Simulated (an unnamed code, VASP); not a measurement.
Two plane-wave programs on InP2

INCAR

```
SYSTEM = InP2
PREC = Accurate
ENCUT = 600
EDIFF = 1E-7
ISMEAR = 0
SIGMA = 0.1
LREAL = .FALSE.
LASPH = .TRUE.
NELM = 80
ALGO = Normal
ISIF = 3
LWAVE = .FALSE.
LCHARG = .FALSE.
GGA = PE
IBRION = 2
NSW = 90
EDIFFG = -0.04
```

KPOINTS

```
Automatic mesh
0
G
  6 6 6
  0 0 0
```

File POSCAR:

```
InP2
1.0
   -2.3178419900      2.3178419900      5.5895643500
    2.3178419900     -2.3178419900      5.5895643500
    2.3178419900      2.3178419900     -5.5895643500
In P
2 4
Direct
    0.0000000000      0.0000000000      0.0000000000
    0.7500000000      0.2500000000      0.5000000000
    0.7872112300      0.7872112300      0.0000000000
    0.5372112300      0.0372112300      0.5000000000
    0.9627887700      0.4627887700      0.5000000000
    0.2127887700      0.2127887700      0.0000000000
```

Input for the unnamed code:

```yaml
crystal:
  lattice:
    - [-2.31784199, 2.31784199, 5.58956435]
    - [2.31784199, -2.31784199, 5.58956435]
    - [2.31784199, 2.31784199, -5.58956435]
  atoms:
    - { symbol: In, position: [0.0, 0.0, 0.0] }
    - { symbol: In, position: [0.75, 0.25, 0.5] }
    - { symbol: P, position: [0.78721123, 0.78721123, 0.0] }
    - { symbol: P, position: [0.53721123, 0.03721123, 0.5] }
    - { symbol: P, position: [0.96278877, 0.46278877, 0.5] }
    - { symbol: P, position: [0.21278877, 0.21278877, 0.0] }
basis:
  ecutwfc: 420
kpoints:
  mp_grid: { grid: [6, 6, 6] }
hamiltonian:
  xc: pbe
scf:
  occupations: { method: gaussian, width: 0.1 }
  lower_state_search: "off"
output:
  forces: true
  stress: true
  eigenvalues: true
relax:
  adjacent_minimum: "off"
  f_tol: 0.04
  max_steps: 70
  cell: { stress_tol: 0.4 }
```

Alike in both runs: task relaxation of cell and atoms; functional PBE; k mesh 6 × 6 × 6; occupations gaussian, width 0.1 eV; no spin polarisation.

|  | VASP | unnamed code |
| --- | --- | --- |
| version | VASP 6.6.1 | unnamed code |
| potentials or method | VASP PAW PBE potentials, release 64 (In_d, P), cutoff 600 eV | scalar-relativistic, plane waves, PAW |
| valence electrons in the cell | 46 | 46 |

VASP gave:

```
gap on the k mesh at the Fermi level, each at its own relaxed structure (eV) : none
relaxed volume (Å³/atom)                                                     : 27.56
relaxed cell length with the largest relative difference (Å)                 : 7.050
```

Which values does the unnamed code return?

gap on the k mesh at the Fermi level, each at its own relaxed structure (eV): none; relaxed volume (Å³/atom): 27.64; relaxed cell length with the largest relative difference (Å): 10.604.

A gap of «none» marks a metal or a gap that the smearing closes. One of these differences is far larger than is usual between the two programs; its cause wasn't traced.

Noted on VASP's run: the volume moved by over 15 %.

Time and hardware:

|  | unnamed code | VASP |
| --- | --- | --- |
| wall time | 263 s | not given |
| run on | 1 thread | 1 core |
| processor | Arm Neoverse V2 | Intel Xeon 6975P-C (Granite Rapids) |
| launch command | `dft run input.yaml --threads 1 --pin off --max-ram 2560MiB --backend cpu --events-out ev --progress --plain --runs-dir out` | `mpirun -np 1 vasp_std > vasp.out` |

Each time is that of a single run on a host shared with other jobs, which can slow it. The unnamed code's time covers its whole relaxation, of 30 steps. The unnamed code was a development build.
